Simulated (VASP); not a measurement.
# SmTa3Cl2 (C2/m) in VASP: notebook

Runs on SmTa3Cl2. Level: PBE. Tasks: single point.

Everything below comes from runs of VASP 6.6.1. Logs are shortened: lines on timing, memory, paths and dates and some standing lists are left out, and cuts for length are marked.

### 1 The cell of the first run

It takes space group C2/m (No. 12, monoclinic). Conventional cell: a = 9.126 Å, b = 3.238 Å, c = 8.639 Å, α = 90.00°, β = 90.13°, γ = 90.00°. Sm (site symmetry 2/m) has 6 Cl at 2.84 to 2.86 Å and 2 Sm at 3.24 Å within 3.7 Å. Ta (site symmetry m) has 2 Cl at 2.57 Å and 7 Ta at 2.81 to 3.24 Å within 3.4 Å. Ta (site symmetry 2/m) has 8 Ta at 2.81 to 3.24 Å within 3.7 Å. Within 3.4 Å of Cl (site symmetry m) lie 2 Ta at 2.57 Å and 3 Sm at 2.84 to 2.86 Å and 4 Cl at 3.02 to 3.24 Å.

The cell was built from a structure type or drawn by symmetry, and may not be a known phase.

### 2 Single point, PBE

Input file INCAR:

```
PREC = Accurate
ENCUT = 500
EDIFF = 1E-6
ISMEAR = 0
SIGMA = 0.1
LREAL = F
LASPH = T
NELM = 200
ALGO = Normal
ISIF = 2
LWAVE = F
LCHARG = T
GGA = PE
LELF = T
LVHAR = T
NBANDS = 38
GGA_COMPAT = F
LMAXMIX = 6
```

Input file KPOINTS:

```
Automatic mesh
0
Gamma
  6 6 2
```

Input file POSCAR:

```
SmTa3Cl2
1.0
    4.5627992734     -1.6191014805      0.0000000000
    4.5627992734      1.6191014805      0.0000000000
   -0.0196289224      0.0000000000      8.6390476415
Sm Ta Cl
1 3 2
Direct
    0.0000000000      0.0000000000      0.0000000000
    0.7206459349      0.7206459349      0.6348682132
    0.2793540651      0.2793540651      0.3651317868
    0.0000000000      0.0000000000      0.5000000000
    0.7173966850      0.7173966850      0.1432701294
    0.2826033150      0.2826033150      0.8567298706
```

Potentials or basis: VASP PAW PBE potentials, release 64 (Sm_3, Ta_pv, Cl), 4f in core.

Run with:

```console
> cat potpaw_PBE.64/Sm_3/POTCAR potpaw_PBE.64/Ta_pv/POTCAR potpaw_PBE.64/Cl/POTCAR > POTCAR
> mpirun -np 1 vasp_std > vasp.out
```

OUTCAR:

```text
PREC = Accurate
   ENCUT = 500
   EDIFF = 1E-6
   ISMEAR = 0
   LREAL = F
   LASPH = T
   NELM = 200
   ISIF = 2
   GGA = PE

 ion  position               nearest neighbor table
   1  0.000  0.000  0.000-   5 2.84   5 2.84   6 2.84   6 2.84   5 2.86   6 2.86
   2  0.721  0.721  0.635-   6 2.57   6 2.57   4 2.81   4 2.83   4 2.83   3 2.89   3 2.89
   3  0.279  0.279  0.365-   5 2.57   5 2.57   4 2.81   4 2.83   4 2.83   2 2.89   2 2.89
   4  0.000  0.000  0.500-   2 2.81   3 2.81   2 2.83   2 2.83   3 2.83   3 2.83
   5  0.717  0.717  0.143-   3 2.57   3 2.57   1 2.84   1 2.84   1 2.86
   6  0.283  0.283  0.857-   2 2.57   2 2.57   1 2.84   1 2.84   1 2.86

  LATTYP: Found a base centered monoclinic cell.
 ALAT       =     9.1255985468
 B/A-ratio  =     0.3548482814
 C/A-ratio  =     0.9466852938
 COS(beta)  =    -0.0022721106

  Lattice vectors:

 A1 = (   4.5627992734,  -1.6191014805,   0.0000000000)
 A2 = (   4.5627992734,   1.6191014805,   0.0000000000)
 A3 = (  -0.0196289224,   0.0000000000,   8.6390476415)

Analysis of symmetry for initial positions (statically):
=====================================================================
 Subroutine PRICEL returns:
 Original cell was already a primitive cell.

 Routine SETGRP: Setting up the symmetry group for a
 base centered monoclinic supercell.

 Subroutine GETGRP returns: Found  4 space group operations
 (whereof  4 operations were pure point group operations)
 out of a pool of  4 trial point group operations.

The static configuration has the point symmetry C_2h.

Analysis of symmetry for dynamics (positions and initial velocities):
=====================================================================
 Subroutine PRICEL returns:
 Original cell was already a primitive cell.

 Routine SETGRP: Setting up the symmetry group for a
 base centered monoclinic supercell.

 Subroutine GETGRP returns: Found  4 space group operations
 (whereof  4 operations were pure point group operations)
 out of a pool of  4 trial point group operations.

The dynamic configuration has the point symmetry C_2h.

 Subroutine INISYM returns: Found  4 space group operations
 (whereof  4 operations are pure point group operations),
 and found     1 'primitive' translations

----------------------------------------------------------------------------------------

                                     Primitive cell

  volume of cell :     127.6443

  direct lattice vectors                    reciprocal lattice vectors
     4.562799273 -1.619101480  0.000000000     0.109581853 -0.308813256  0.000248983
     4.562799273  1.619101480  0.000000000     0.109581853  0.308813256  0.000248983
    -0.019628922  0.000000000  8.639047641     0.000000000  0.000000000  0.115753500

  length of vectors
     4.841552108  4.841552108  8.639069941     0.327679526  0.327679526  0.115753500

  position of ions in fractional coordinates (direct lattice)
     0.000000000  0.000000000  0.000000000
     0.720645935  0.720645935  0.634868213
     0.279354065  0.279354065  0.365131787
     0.000000000  0.000000000  0.500000000
     0.717396685  0.717396685  0.143270129
     0.282603315  0.282603315  0.856729871

  ion indices of the primitive-cell ions
   primitive index   ion index
                 1           1
                 2           2
                 3           3
                 4           4
                 5           5
                 6           6

----------------------------------------------------------------------------------------

 KPOINTS: Automatic mesh

Automatic generation of k-mesh.
 Grid dimensions read from file:
 generate k-points for:    6    6    2

 Generating k-lattice:

  Cartesian coordinates                     Fractional coordinates (reciprocal lattice)
     0.018263642 -0.051468876  0.000041497     0.166666667  0.000000000  0.000000000
     0.018263642  0.051468876  0.000041497     0.000000000  0.166666667  0.000000000
     0.000000000  0.000000000  0.057876750     0.000000000  0.000000000  0.500000000

  Length of vectors
     0.054613254  0.054613254  0.057876750

  Shift w.r.t. Gamma in fractional coordinates (k-lattice)
     0.000000000  0.000000000  0.000000000

 Subroutine IBZKPT returns following result:
 ===========================================

 Found     26 irreducible k-points:

 Following reciprocal coordinates:
            Coordinates               Weight
  0.000000  0.000000  0.000000      1.000000
  0.166667  0.000000 -0.000000      4.000000
  0.333333  0.000000  0.000000      4.000000
  0.500000  0.000000  0.000000      2.000000
  0.166667  0.166667 -0.000000      2.000000
  0.333333  0.166667  0.000000      4.000000
[... 16 lines left out ...]
  0.333333  0.333333  0.500000      2.000000
  0.500000  0.333333  0.500000      4.000000
 [... further k-points ...]
   k-points           NKPTS =     26   k-points in BZ     NKDIM =     26   number of bands    NBANDS=     38
   number of dos      NEDOS =    301   number of ions     NIONS =      6
   total plane-waves  NPLWV =  82944
   dimension x,y,z NGX =    36 NGY =   36 NGZ =   64
   dimension x,y,z NGXF=    72 NGYF=   72 NGZF=  128
   ions per type =               1   3   2
   NGX,Y,Z   is equivalent  to a cutoff of  12.36, 12.36, 12.32 a.u.
   NGXF,Y,Z  is equivalent  to a cutoff of  24.72, 24.72, 24.63 a.u.
 SYSTEM =  unknown system
   PREC   = accura    normal or accurate (medium, high low for compatibility)
   ISTART =      0    job   : 0-new  1-cont  2-samecut
   ICHARG =      2    charge: 1-file 2-atom 10-const
   ISPIN  =      1    spin polarized calculation?
   LNONCOLLINEAR =      F non collinear calculations
   LSORBIT =      F    spin-orbit coupling
   LASPH  =      T    aspherical Exc in radial PAW
   ENCUT  =  500.0 eV  36.75 Ry    6.06 a.u.   8.83  8.83 15.75*2*pi/ulx,y,z
   NELM   =    200;   NELMIN=  2; NELMDL= -5     # of ELM steps
   EDIFF  = 0.1E-05   stopping-criterion for ELM
   LREAL  =      F    real-space projection
   EDIFFG = 0.1E-04   stopping-criterion for IOM
   NSW    =      0    number of steps for IOM
   IBRION =     -1    ionic relax: 0-MD 1-quasi-New 2-CG
   NFREE  =      0    steps in history (QN), initial steepest desc. (CG)
   ISIF   =      2    stress and relaxation
   ISYM   =      2    0-nonsym 1-usesym 2-fastsym
   POTIM  = 0.5000    time-step for ionic-motion
   TEBEG  =    0.0;   TEEND  =   0.0 temperature during run
   PSTRESS=    0.0 pullay stress
   NELECT =      58.0000    total number of electrons
   NUPDOWN=      -1.0000    fix difference up-down
   EMIN   =  10.00;   EMAX   =-10.00  energy-range for DOS
   EFERMI =   0.00;   METHOD = LEGACY
   ISMEAR =     0;   SIGMA  =   0.10  broadening in eV -4-tet -1-fermi 0-gaus
   EFERMI_NEDOS =   21; number of points for ismear=-14 and -15
   IALGO  =     38    algorithm
   IMIX   =      4    mixing-type and parameters
     AMIX     =   0.40;   BMIX     =  1.00
     AMIX_MAG =   1.60;   BMIX_MAG =  1.00
  volume/ion in A,a.u.               =      21.27       143.56
  Fermi-wavevector in a.u.,A,eV,Ry     =   1.258588  2.378387 21.552238  1.584045
  Thomas-Fermi vector in A             =   2.392190
   LORBIT       =      0    0 simple, 1 ext, 2 COOP (PROOUT), +10 PAW based schemes
   GGA     = PE    functional components
   LHFCALC =     F    Hartree Fock is set to
   AEXX    =    0.0000 exact exchange contribution
   IVDW    =     0    specifies the selected vdW correction
   LEPSILON=     F    determine dielectric tensor
   LRPA    =     F    only Hartree local field effects (RPA)
 non-spin polarized calculation
 Gauss-broadening in eV      SIGMA  =   0.10
  energy-cutoff  :      500.00
  volume of cell :      127.64
 maximum number of plane-waves:      3274
   NGX = 17   NGY = 17   NGZ = 31

 number of electron      57.9999998 magnetization

 Free energy of the ion-electron system (eV)
  ---------------------------------------------------
  ext. energy  EPLUGINS =         0.00000000
  ---------------------------------------------------
  free energy    TOTEN  =       -44.78919341 eV

  energy without entropy =      -44.77017038  energy(sigma->0) =      -44.77968189

 E-fermi :   5.5768     XC(G=0): -10.9593

 val. band max:        5.5678066936   @ k =   0.1667   0.0000  -0.0000
 cond. band min:       5.5924858355   @ k =   0.1667   0.1667   0.5000
 fundamental gap:      0.0246791419
 Fermi energy:         5.5768320736

 k-point     1 :       0.0000    0.0000    0.0000
  band No.  band energies     occupation
      1     -36.2112      2.00000
      2     -29.3974      2.00000
      3     -29.3227      2.00000
      4     -29.0883      2.00000
      5     -28.9448      2.00000
      6     -28.9444      2.00000
[... 30 lines left out ...]
     37       8.6186      0.00000
     38       8.6799      0.00000

 k-point     2 :       0.1667    0.0000   -0.0000
  band No.  band energies     occupation
      1     -36.1819      2.00000
      2     -29.3980      2.00000
      3     -29.2740      2.00000
      4     -29.1928      2.00000
      5     -29.0247      2.00000
      6     -28.9518      2.00000
[... 30 lines left out ...]
     37       8.4231      0.00000
     38       8.6866      0.00000

 k-point     3 :       0.3333    0.0000    0.0000
  band No.  band energies     occupation
      1     -36.1227      2.00000
      2     -29.4345      2.00000
      3     -29.3478      2.00000
      4     -29.1960      2.00000
      5     -29.0803      2.00000
      6     -29.0031      2.00000
[... 30 lines left out ...]
     37       8.4119      0.00000
     38       8.7959      0.00000

 k-point     4 :       0.5000    0.0000    0.0000
  band No.  band energies     occupation
      1     -36.0928      2.00000
      2     -29.4885      2.00000
      3     -29.3882      2.00000
      4     -29.2096      2.00000
      5     -29.0535      2.00000
      6     -29.0238      2.00000
[... 30 lines left out ...]
     37       9.1886      0.00000
     38       9.2634      0.00000
[... 703 lines left out ...]
      4     -29.1622      2.00000
      5     -29.1261      2.00000
      6     -28.9699      2.00000
[... 30 lines left out ...]
     37       8.3689      0.00000
     38       8.7468      0.00000

 k-point    23 :       0.3333    0.3333    0.5000
  band No.  band energies     occupation
      1     -36.2091      2.00000
      2     -29.4789      2.00000
      3     -29.1340      2.00000
      4     -29.1204      2.00000
      5     -29.0767      2.00000
      6     -28.9273      2.00000
[... 30 lines left out ...]
     37       8.5730      0.00000
     38       8.7701      0.00000

 k-point    24 :       0.5000    0.3333    0.5000
  band No.  band energies     occupation
      1     -36.1799      2.00000
      2     -29.4696      2.00000
      3     -29.2348      2.00000
      4     -29.0878      2.00000
      5     -29.0759      2.00000
      6     -28.9927      2.00000
[... 30 lines left out ...]
     37       8.1230      0.00000
     38       8.4298      0.00000

 [... further k-points ...]

------------------------ aborting loop because EDIFF is reached ----------------------------------------

  FORCE on cell =-STRESS in cart. coord.  units (eV):
  Direction    XX          YY          ZZ          XY          YZ          ZX
  --------------------------------------------------------------------------------------
  -------------------------------------------------------------------------------------
  Total        0.7246160      0.7574312      1.4428571      0.0000000      0.0000000      1.2285553
  in kB        9.0953037      9.5071962     18.1105898      0.0000000      0.0000000     15.4206971
  external PRESSURE =      12.2376965 kB  Pullay stress =       0.0000000 kB

 VOLUME and BASIS-vectors are now :
 -----------------------------------------------------------------------------
  energy-cutoff  :      500.00
  volume of cell :      127.64
      direct lattice vectors                 reciprocal lattice vectors
     4.562799273 -1.619101480  0.000000000     0.109581853 -0.308813256  0.000248983
     4.562799273  1.619101480  0.000000000     0.109581853  0.308813256  0.000248983
    -0.019628922  0.000000000  8.639047641     0.000000000  0.000000000  0.115753500

 POSITION                                       TOTAL-FORCE (eV/Angst)
 -----------------------------------------------------------------------------------
      0.00000      0.00000      0.00000        -0.000000      0.000000     -0.000000
      6.56386      0.00000      5.48466        -0.155175      0.000000      0.202300
      2.54211      0.00000      3.15439         0.155175      0.000000     -0.202300
     -0.00981      0.00000      4.31952        -0.000000      0.000000     -0.000000
      6.54386      0.00000      1.23772         0.117764      0.000000      0.002301
      2.56211      0.00000      7.40133        -0.117764      0.000000     -0.002301
 -----------------------------------------------------------------------------------
    total drift:                               -0.000000      0.000000      0.000000

  FREE ENERGIE OF THE ION-ELECTRON SYSTEM (eV)
  ---------------------------------------------------
  free  energy   TOTEN  =       -44.7891934083 eV

  energy  without entropy=      -44.7701703760  energy(sigma->0) =      -44.77968189
```

Wall time 3.4 min (1 thread of Intel Xeon 6975P-C (Granite Rapids), shared host); peak memory 0.31 GiB.

What came out:

- Free energy: -44.7892 eV
- Pressure: 1.2 GPa
- Largest force: 0.255 eV/Å
- Band gap on the k mesh: zero (bands 29 and 30 overlap by 0.41 eV)

Forces in eV/Å, atoms in the order of the input:
```
Sm   0.000  0.000  0.000
Ta  -0.155  0.000  0.202
Ta   0.155  0.000 -0.202
Ta   0.000  0.000  0.000
Cl   0.118  0.000  0.002
Cl  -0.118  0.000 -0.002
```

Caveat: the k points lie up to 0.36 Å⁻¹ apart; spin-orbit coupling is left out, which moves the levels of the heavy elements; the 4f electrons are frozen in the core, so they carry no moment and show no levels; the run has no spin polarisation. Spin polarisation is off, so any magnetic state and its effect on volume and gap are missing.

### 3 Single point, PBE

This run uses another cell than the first one, of 21.33 Å³/atom.

Input file INCAR:

```
SYSTEM = SmTa3Cl2
ALGO = Normal
EDIFF = 1E-6
ENCUT = 500
GGA = PE
GGA_COMPAT = .False.
ISIF = 2
ISMEAR = 0
LASPH = .True.
LCHARG = .False.
LMAXMIX = 6
LREAL = .False.
LWAVE = .False.
NBANDS = 38
NELM = 200
PREC = Accurate
SIGMA = 0.1
```

Input file KPOINTS:

```
k-points
0
Gamma
  6 6 2
  0 0 0
```

Input file POSCAR:

```
SmTa3Cl2
1.0
    4.5720534740     -1.6126659991      0.1067729321
    4.5720534740      1.6126659991      0.1067729321
    0.1824914738      0.0000000000      8.6810011446
Sm Ta Cl
1 3 2
Direct
    0.0000000000      0.0000000000      0.0000000000
    0.7148496913      0.7148496913      0.6371255066
    0.2851503087      0.2851503087      0.3628744934
    0.0000000000      0.0000000000      0.5000000000
    0.7180724271      0.7180724271      0.1451733219
    0.2819275729      0.2819275729      0.8548266781
```

Potentials or basis: VASP PAW PBE potentials, release 64 (Sm_3, Ta_pv, Cl), 4f in core.

Run with:

```console
> cat potpaw_PBE.64/Sm_3/POTCAR potpaw_PBE.64/Ta_pv/POTCAR potpaw_PBE.64/Cl/POTCAR > POTCAR
> mpirun -np 1 vasp_std > vasp.out
```

Wall time 2.2 min (1 thread of Intel Xeon 6975P-C (Granite Rapids), shared host); peak memory 0.32 GiB.

It converged, with:

| Quantity | Value |
| --- | --- |
| Free energy | -44.8342 eV |
| Pressure | 0.1 GPa |
| Largest force | 0.038 eV/Å |
| Band gap on the k mesh | zero (bands 29 and 30 overlap by 0.32 eV) |

Forces in eV/Å, atoms in the order of the input:
```
Sm   0.000  0.000  0.000
Ta  -0.002  0.000 -0.038
Ta   0.002  0.000  0.038
Ta   0.000  0.000  0.000
Cl  -0.003  0.000 -0.002
Cl   0.003  0.000  0.002
```

Stress tensor (GPa, compression positive):
```
-0.03  0.00  0.09
 0.00  0.17  0.00
 0.09  0.00  0.03
```

Levels at points of the mesh, in eV from the Fermi level:
| k point | band 26 | band 27 | band 28 | band 29 | band 30 | band 31 | band 32 | band 33 |
| --- | --- | --- | --- | --- | --- | --- | --- | --- |
| (0.00, 0.00, 0.00) | -1.58 | -1.01 | -0.78 | -0.40 | 0.12 | 0.53 | 0.59 | 1.47 |
| (0.50, 0.00, 0.00) | -1.42 | -0.94 | -0.67 | -0.07 | 0.02 | 1.11 | 1.54 | 1.56 |
| (0.50, 0.50, 0.00) | -1.26 | -0.98 | -0.40 | -0.20 | 0.41 | 0.52 | 0.53 | 0.98 |
| (0.00, 0.00, 0.50) | -1.21 | -1.13 | -0.82 | -0.22 | -0.16 | 0.57 | 0.78 | 1.12 |
| (0.50, 0.00, 0.50) | -1.54 | -0.97 | -0.31 | -0.19 | -0.16 | 0.69 | 1.72 | 2.00 |
| (0.50, 0.50, 0.50) | -1.35 | -0.96 | -0.58 | -0.43 | 0.29 | 0.47 | 0.57 | 1.31 |

Caveat: the k points lie up to 0.36 Å⁻¹ apart; spin-orbit coupling is left out, which moves the levels of the heavy elements; the 4f electrons are frozen in the core, so they carry no moment and show no levels; the run has no spin polarisation.
